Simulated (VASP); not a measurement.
MnO2: single point with PBEsol

Crystal: MnO2.

```xyz
6
Lattice="2.9042 0.0000 0.0000 0.0000 3.8448 0.0000 0.0000 0.0000 6.1643" Properties=species:S:1:pos:R:3 pbc="T T T"
Mn    1.4521    1.9224    2.1162
Mn    0.0000    0.0000    4.0481
O     1.4521    0.0000    5.1630
O     0.0000    1.9224    1.0013
O     1.4521    0.0000    2.6001
O     0.0000    1.9224    3.5642
```

* Program: VASP 6.6.1
* Task: single point
* Functional: PBEsol
* Potentials or basis: VASP PAW PBE potentials, release 64 (Mn_pv, O)
* Cutoff: 520 eV
* k mesh: 9 × 7 × 5
* Occupations: fermi-dirac, width 0.05 eV
* Spin: no spin polarisation
* Dipole correction: no
* Further INCAR settings: ALGO = Normal; EDIFF = 1e-06; NBANDS = 34

```json
{
 "Pressure": "-22.0 GPa",
 "Largest force": "3.144 eV/Å",
 "Band gap on the k mesh": "zero (band 25 reaches 3.32 eV, above the bottom of band 26 at 2.97 eV)"
}
```

Forces in eV/Å, atoms in the order of the input:
```
Mn   0.000  0.000 -2.215
Mn   0.000  0.000  2.215
O    0.000  0.000 -3.144
O    0.000  0.000  3.144
O    0.000  0.000  0.459
O    0.000  0.000 -0.459
```

Stress tensor (GPa, compression positive):
```
-27.40   0.00   0.00
  0.00 -16.90   0.00
  0.00   0.00 -21.62
```

Levels at points of the mesh, in eV from the Fermi level:
```
           k point  band 21  band 22  band 23  band 24  band 25  band 26  band 27  band 28  band 29  band 30
(0.00, 0.00, 0.00)    -2.57    -1.89    -0.92    -0.50    -0.11     0.07     0.75     1.16     1.24     1.62
```

Wall time 99 s on 1 thread of Intel(R) Xeon(R) Platinum 8259CL CPU @ 2.50GHz (Skylake/Cascade Lake) (shared host), peak memory 0.25 GiB.

Caveat: the PAW data sets were made with another functional, which shifts forces and pressure a little; the run has no spin polarisation; semilocal functionals often make such compounds metallic where correlation or magnetic order opens a gap, which also shifts bond lengths. With open d or f shells a metallic result of PBEsol can be an artefact of self-interaction; +U or a hybrid may open a gap.
